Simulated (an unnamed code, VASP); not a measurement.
**Two plane-wave programs on Mg3ZnS4**

Contents of INCAR:

```
ALGO = Normal
EDIFF = 1E-7
ENCUT = 520
GGA = PE
ISIF = 2
ISMEAR = 0
LASPH = T
LCHARG = F
LREAL = F
LWAVE = F
NBANDS = 31
NELM = 80
PREC = Accurate
SIGMA = 0.01
```

File KPOINTS:

```
k-points
0
Gamma
  6 6 6
```

Contents of POSCAR:

```
Mg3ZnS4
1.0
   -2.7986923730      2.7986923730      5.5878212720
    2.7986923730     -2.7986923730      5.5878212720
    2.7986923730      2.7986923730     -5.5878212720
Mg S Zn
3 4 1
Direct
    0.7500000000      0.2500000000      0.5000000000
    0.5000000000      0.5000000000      0.0000000000
    0.2500000000      0.7500000000      0.5000000000
    0.1204653365      0.6357018830      0.0000000000
    0.8795346635      0.8795346635      0.5152365466
    0.6357018830      0.1204653365      0.0000000000
    0.3642981170      0.3642981170      0.4847634534
    0.0000000000      0.0000000000      0.0000000000
```

Input for the unnamed code:

```yaml
crystal:
  lattice:
    - [-2.798692373, 2.798692373, 5.587821272]
    - [2.798692373, -2.798692373, 5.587821272]
    - [2.798692373, 2.798692373, -5.587821272]
  atoms:
    - { symbol: Mg, position: [0.75, 0.25, 0.5] }
    - { symbol: S, position: [0.1204653365, 0.635701883, 0.0] }
    - { symbol: Mg, position: [0.5, 0.5, 0.0] }
    - { symbol: S, position: [0.8795346635, 0.8795346635, 0.5152365466] }
    - { symbol: Mg, position: [0.25, 0.75, 0.5] }
    - { symbol: S, position: [0.635701883, 0.1204653365, 0.0] }
    - { symbol: Zn, position: [0.0, 0.0, 0.0] }
    - { symbol: S, position: [0.364298117, 0.364298117, 0.4847634534] }
kpoints:
  mp_grid: { grid: [6, 6, 6] }
  band_path:
    path:
      - [0.0, 0.0, 0.0]
      - [0.0, 0.0, 0.5]
      - [0.25, 0.25, 0.25]
      - [0.0, 0.5, 0.0]
      - [0.5, 0.5, -0.5]
      - [0.3127141187, 0.6872858813, -0.3127141187]
      - [-0.3127141187, 0.3127141187, 0.3127141187]
      - [-0.1254282375, 0.1254282375, 0.5]
      - [0.5, 0.5, -0.1254282375]
    npoints: 1
hamiltonian:
  xc: pbe
scf:
  occupations: { method: fixed }
  n_extra_bands: 6
output:
  forces: true
  stress: true
  eigenvalues: true
```

Alike in both runs: task single point; functional PBE; k mesh 6 × 6 × 6; no spin polarisation.

|  | VASP | unnamed code |
| --- | --- | --- |
| version | VASP 6.6.1 | unnamed code |
| potentials or method | VASP PAW PBE potentials, release 64 (Mg, S, Zn) | plane waves, PAW |
| plane-wave cutoff (eV) | 520 | 420 |
| occupations | gaussian, width 0.01 eV | fixed |
| valence electrons in the cell | 42 | 66 |

|  | VASP | unnamed code | unnamed code less VASP |
| --- | --- | --- | --- |
| gap on the k mesh at the Fermi level (eV) | 3.08 | 3.09 | +0.004 |
| pressure (GPa) | 1.2 | 1.3 | +0.08 |
| rms of the force components (eV/Å) | 0.029 | 0.020 | -0.0093 |

VASP's potentials hold 42 valence electrons a cell and the unnamed code's 66, so a difference there can come from the potentials and not from the codes.

How long it took:

|  | unnamed code | VASP |
| --- | --- | --- |
| wall time | 11 s | not given |
| run on | 2 threads | 1 core |
| processor | Arm Neoverse V2 | AMD EPYC 7R13 (Zen 3) |
| launch command | `dft run input.yaml --threads 2 --pin off --max-ram 3686MiB --backend cpu --events-out ev --progress --plain --runs-dir out` | `mpirun -np 1 vasp_std > vasp.out` |

Each time is that of a single run on a host shared with other jobs, which can slow it. A run may also have computed things that aren't shown. The unnamed code was a development build. These times show the scale of the cost.
